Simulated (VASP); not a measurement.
# TiN (Fm-3m) in VASP: single point with PBE+D3(BJ)

Aim: the single point of TiN with PBE+D3(BJ).

Everything below comes from runs of VASP 6.6.1. Logs are shortened: lines on timing, memory, paths and dates and some standing lists are left out, and cuts for length are marked.

## Step 1: The cell of the first run

Symmetry: Fm-3m, No. 225, cubic system. The conventional cell has a = 4.205 Å, b = 4.205 Å, c = 4.205 Å, α = 90.00°, β = 90.00°, γ = 90.00°. Ti (site symmetry m-3m) has 6 N at 2.10 Å within 2.8 Å. N (site symmetry m-3m) has 6 Ti at 2.10 Å within 2.8 Å.

## Step 2: Single point, PBE+D3(BJ)

INCAR reads:

```
PREC     = Accurate       # precision mode
ENCUT    = 600            # plane-wave cutoff, eV
EDIFF    = 1E-6           # SCF threshold, eV
ISMEAR   = 0              # smearing method
SIGMA    = 0.1            # smearing width, eV
LREAL    = F              # projectors in reciprocal space
LASPH    = T              # aspherical terms in the spheres
NELM     = 120            # most SCF steps
ALGO     = Normal         # electronic algorithm
ISIF     = 2              # what is computed and relaxed
LWAVE    = F              # write WAVECAR
LCHARG   = F              # write CHGCAR
GGA      = PE             # functional
IVDW     = 12             # dispersion correction
NBANDS   = 16             # bands
GGA_COMPAT= F
```

KPOINTS reads:

```
Automatic mesh
0
Gamma
  18 18 18
```

POSCAR reads:

```
TiN
1.0
    0.0000000000      2.1027307884      2.1027307884
    2.1027307884      0.0000000000      2.1027307884
    2.1027307884      2.1027307884      0.0000000000
Ti N
1 1
Direct
    0.0000000000      0.0000000000      0.0000000000
    0.5000000000      0.5000000000      0.5000000000
```

Potentials or basis: VASP PAW PBE potentials, release 64 (Ti_sv, N).

Command:

```bash
$ cat potpaw_PBE.64/Ti_sv/POTCAR potpaw_PBE.64/N/POTCAR > POTCAR
$ mpirun -np 1 vasp_std > vasp.out
```

OUTCAR:

```text
PREC = Accurate
   ENCUT = 600
   EDIFF = 1E-6
   ISMEAR = 0
   LREAL = F
   LASPH = T
   NELM = 120
   ISIF = 2
   GGA = PE
   IVDW = 12
 IVDW          = 12

 ion  position               nearest neighbor table
   1  0.000  0.000  0.000-   2 2.10   2 2.10   2 2.10   2 2.10   2 2.10   2 2.10
   2  0.500  0.500  0.500-   1 2.10   1 2.10   1 2.10   1 2.10   1 2.10   1 2.10

  LATTYP: Found a face centered cubic cell.
 ALAT       =     4.2054615768

  Lattice vectors:

 A1 = (   0.0000000000,   2.1027307884,   2.1027307884)
 A2 = (   2.1027307884,   0.0000000000,   2.1027307884)
 A3 = (   2.1027307884,   2.1027307884,   0.0000000000)

Analysis of symmetry for initial positions (statically):
=====================================================================
 Subroutine PRICEL returns:
 Original cell was already a primitive cell.

 Routine SETGRP: Setting up the symmetry group for a
 face centered cubic supercell.

 Subroutine GETGRP returns: Found 48 space group operations
 (whereof 48 operations were pure point group operations)
 out of a pool of 48 trial point group operations.

The static configuration has the point symmetry O_h .

Analysis of symmetry for dynamics (positions and initial velocities):
=====================================================================
 Subroutine PRICEL returns:
 Original cell was already a primitive cell.

 Routine SETGRP: Setting up the symmetry group for a
 face centered cubic supercell.

 Subroutine GETGRP returns: Found 48 space group operations
 (whereof 48 operations were pure point group operations)
 out of a pool of 48 trial point group operations.

The dynamic configuration has the point symmetry O_h .

 Subroutine INISYM returns: Found 48 space group operations
 (whereof 48 operations are pure point group operations),
 and found     1 'primitive' translations

----------------------------------------------------------------------------------------

                                     Primitive cell

  volume of cell :      18.5944

  direct lattice vectors                    reciprocal lattice vectors
     0.000000000  2.102730788  2.102730788    -0.237786027  0.237786027  0.237786027
     2.102730788  0.000000000  2.102730788     0.237786027 -0.237786027  0.237786027
     2.102730788  2.102730788  0.000000000     0.237786027  0.237786027 -0.237786027

  length of vectors
     2.973710399  2.973710399  2.973710399     0.411857480  0.411857480  0.411857480

[... 79 lines left out ...]
   NELM   =    120;   NELMIN=  2; NELMDL= -5     # of ELM steps
   EDIFF  = 0.1E-05   stopping-criterion for ELM
   LREAL  =      F    real-space projection
   EDIFFG = 0.1E-04   stopping-criterion for IOM
   NSW    =      0    number of steps for IOM
   IBRION =     -1    ionic relax: 0-MD 1-quasi-New 2-CG
   NFREE  =      0    steps in history (QN), initial steepest desc. (CG)
   ISIF   =      2    stress and relaxation
   ISYM   =      2    0-nonsym 1-usesym 2-fastsym
   POTIM  = 0.5000    time-step for ionic-motion
   TEBEG  =    0.0;   TEEND  =   0.0 temperature during run
   PSTRESS=    0.0 pullay stress
   NELECT =      17.0000    total number of electrons
   NUPDOWN=      -1.0000    fix difference up-down
   EMIN   =  10.00;   EMAX   =-10.00  energy-range for DOS
   EFERMI =   0.00;   METHOD = LEGACY
   ISMEAR =     0;   SIGMA  =   0.10  broadening in eV -4-tet -1-fermi 0-gaus
   EFERMI_NEDOS =   21; number of points for ismear=-14 and -15
   IALGO  =     38    algorithm
   IMIX   =      4    mixing-type and parameters
     AMIX     =   0.40;   BMIX     =  1.00
     AMIX_MAG =   1.60;   BMIX_MAG =  1.00
  volume/ion in A,a.u.               =       9.30        62.74
  Fermi-wavevector in a.u.,A,eV,Ry     =   1.588903  3.002592 34.349454  2.524614
  Thomas-Fermi vector in A             =   2.687835
   LORBIT       =      0    0 simple, 1 ext, 2 COOP (PROOUT), +10 PAW based schemes
   GGA     = PE    functional components
   LHFCALC =     F    Hartree Fock is set to
   AEXX    =    0.0000 exact exchange contribution
   IVDW    =    12    specifies the selected vdW correction
   LEPSILON=     F    determine dielectric tensor
   LRPA    =     F    only Hartree local field effects (RPA)
 non-spin polarized calculation
 Gauss-broadening in eV      SIGMA  =   0.10
  energy-cutoff  :      600.00
  volume of cell :       18.59
 maximum number of plane-waves:       636
   NGX = 11   NGY = 11   NGZ = 11

 number of electron      16.9999998 magnetization

 Free energy of the ion-electron system (eV)
  ---------------------------------------------------
  ext. energy  EPLUGINS =         0.00000000
  ---------------------------------------------------
  free energy    TOTEN  =       -19.62298608 eV

  energy without entropy =      -19.61890121  energy(sigma->0) =      -19.62094364

 E-fermi :  11.8048     XC(G=0): -13.1630

 val. band max:       11.7715554738   @ k =  -0.1667   0.1111   0.0000
 cond. band min:      11.8109182467   @ k =   0.1111   0.0556   0.0000
 fundamental gap:      0.0393627728
 Fermi energy:        11.8047703874

 k-point     1 :       0.0000    0.0000    0.0000
  band No.  band energies     occupation
      1     -46.0307      2.00000
      2     -21.9912      2.00000
      3     -21.9912      2.00000
      4     -21.9912      2.00000
      5      -5.4607      2.00000
      6       9.7227      2.00000
[... 433 lines left out ...]
      3     -22.0435      2.00000
      4     -22.0107      2.00000
      5      -4.3765      2.00000
      6       6.2302      2.00000
[... 8 lines left out ...]
     15      24.9555      0.00000
     16      29.1722      0.00000

 [... further k-points ...]

------------------------ aborting loop because EDIFF is reached ----------------------------------------

 Edisp (eV)   -0.96157

 E8    (eV) :    -0.4060

  FORCE on cell =-STRESS in cart. coord.  units (eV):
  Direction    XX          YY          ZZ          XY          YZ          ZX
  --------------------------------------------------------------------------------------
  -------------------------------------------------------------------------------------
  Total       0.04432     0.04432     0.04432    -0.00000     0.00000     0.00000
  in kB       3.81916     3.81916     3.81916    -0.00000     0.00000     0.00000
  external pressure =        3.82 kB  Pullay stress =        0.00 kB

 VOLUME and BASIS-vectors are now :
 -----------------------------------------------------------------------------
  energy-cutoff  :      600.00
  volume of cell :       18.59
      direct lattice vectors                 reciprocal lattice vectors
     0.000000000  2.102730788  2.102730788    -0.237786027  0.237786027  0.237786027
     2.102730788  0.000000000  2.102730788     0.237786027 -0.237786027  0.237786027
     2.102730788  2.102730788  0.000000000     0.237786027  0.237786027 -0.237786027

 POSITION                                       TOTAL-FORCE (eV/Angst)
 -----------------------------------------------------------------------------------
      0.00000      0.00000      0.00000         0.000000      0.000000      0.000000
      2.10273      2.10273      2.10273        -0.000000     -0.000000     -0.000000
 -----------------------------------------------------------------------------------
    total drift:                                0.000000     -0.000000     -0.000000

  FREE ENERGIE OF THE ION-ELECTRON SYSTEM (eV)
  ---------------------------------------------------
  free  energy   TOTEN  =       -20.5845525923 eV

  energy  without entropy=      -20.5804677254  energy(sigma->0) =      -20.58251016
```

It took 38 s on 1 thread of Intel Xeon 8481C, shared host; peak memory 0.21 GiB.

Results:

| Item | Value |
| --- | --- |
| Free energy | -20.5846 eV |
| Pressure | 0.4 GPa |
| Band gap on the k mesh | zero (an odd number of electrons rules out a gap without spin polarisation) |
| Dispersion energy per atom | -0.481 eV |

Levels at points of the mesh, in eV from the Fermi level:
| k point | band 5 | band 6 | band 7 | band 8 | band 9 | band 10 | band 11 | band 12 | band 13 | band 14 |
| --- | --- | --- | --- | --- | --- | --- | --- | --- | --- | --- |
| (0.00, 0.00, 0.00) | -17.27 | -2.08 | -2.08 | -2.08 | -0.64 | -0.64 | -0.64 | 0.60 | 0.60 | 5.70 |
| (0.50, 0.00, 0.00) | -14.70 | -8.25 | -5.62 | -5.62 | 1.75 | 1.75 | 2.45 | 5.93 | 5.93 | 6.19 |
| (0.50, 0.50, 0.00) | -15.84 | -5.90 | -3.27 | -3.27 | -3.18 | 1.70 | 2.48 | 2.48 | 3.79 | 10.97 |

Caveat: an odd number of electrons without spin polarisation forces a metal; a magnetic or distorted state may lie lower.

The gap in the log of VASP goes by the Fermi energy; the results here count the filled bands.